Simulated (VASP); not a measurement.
A run of VASP 6.6.1 is set up as follows.

INCAR

```
SYSTEM = Si2Sn
ALGO = Normal
EDIFF = 1E-7
EDIFFG = -0.08
ENCUT = 500
GGA = PE
GGA_COMPAT = .False.
IBRION = 2
ISIF = 3
ISMEAR = 0
LASPH = .True.
LCHARG = .False.
LREAL = .False.
LWAVE = .False.
NELM = 120
NELMIN = 4
NSW = 36
PREC = Accurate
SIGMA = 0.2
```

Contents of KPOINTS:

```
k-points
0
Gamma
  6 6 6
  0 0 0
```

Contents of POSCAR:

```
Si2Sn
1.0
    0.0000000000      3.0388913400      3.0388913400
    3.0388913400      0.0000000000      3.0388913400
    3.0388913400      3.0388913400      0.0000000000
Si Sn
2 1
Direct
    0.2500000000      0.2500000000      0.2500000000
    0.7500000000      0.7500000000      0.7500000000
    0.0000000000      0.0000000000      0.0000000000
```

Potentials or basis: VASP PAW PBE potentials, release 64 (Si, Sn_d).

Command:

```bash
$ cat potpaw_PBE.64/Si/POTCAR potpaw_PBE.64/Sn_d/POTCAR > POTCAR
$ mpirun -np 1 vasp_std > vasp.out
```

(1) What does it give for the relaxed volume?

(2) Estimate the band gap on the k mesh.

(3) Estimate the space group after relaxing (to 0.1 Å).

Results:

(1) 23.64 Å³/atom.

(2) zero (bands 11 and 12 overlap by 1.49 eV).

(3) Fm-3m (No. 225).

Caveat: the volume moved by over 15 % at a fixed basis, so the end points are rough; spin-orbit coupling is left out, which moves the levels of the heavy elements.

The PBE cell relaxation behind this (3 atoms in its input) took 40 s on one MPI rank of Intel Xeon 8481C. The host was shared, so the time is rough.
